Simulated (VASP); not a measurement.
# CoSi2: single point with PBE

The system is CoSi2.

```
CELL_PARAMETERS angstrom
0.00000 2.62521 2.62521
2.62521 0.00000 2.62521
2.62521 2.62521 0.00000
ATOMIC_POSITIONS crystal
Co 0.00000 0.00000 0.00000
Si 0.25000 0.25000 0.25000
Si 0.75000 0.75000 0.75000
```

```yaml
Program: VASP 6.6.1
Task: single point
Functional: PBE
Potentials_or_basis: VASP PAW PBE potentials, release 64 (Co, Si)
Cutoff: 520 eV
k_mesh: 14 × 14 × 14
Occupations: gaussian, width 0.1 eV
Spin: no spin polarisation
```

* Pressure: 12.6 GPa
* Band gap on the k mesh: zero (an odd number of electrons rules out a gap without spin polarisation)

Levels at points of the mesh, in eV from the Fermi level:
| k point | band 5 | band 6 | band 7 | band 8 | band 9 | band 10 | band 11 | band 12 | band 13 | band 14 |
| --- | --- | --- | --- | --- | --- | --- | --- | --- | --- | --- |
| (0.00, 0.00, 0.00) | -2.13 | -2.13 | 1.35 | 3.45 | 3.45 | 3.45 | 3.64 | 3.64 | 3.64 | 5.92 |
| (0.50, 0.00, 0.00) | -2.33 | -1.81 | -1.81 | -0.52 | -0.52 | 2.88 | 3.58 | 3.58 | 4.87 | 10.63 |
| (0.50, 0.50, 0.00) | -3.85 | -2.14 | -2.14 | -2.10 | -1.49 | 1.81 | 2.94 | 8.60 | 10.19 | 10.19 |

It took 34 s on 1 thread of Intel(R) Xeon(R) Platinum 8559C (Emerald Rapids), on a shared host, peak memory 0.19 GiB.

Caveat: the cell stands under pressure; the run has no spin polarisation. Spin polarisation is off, so any magnetic state and its effect on volume and gap are missing.
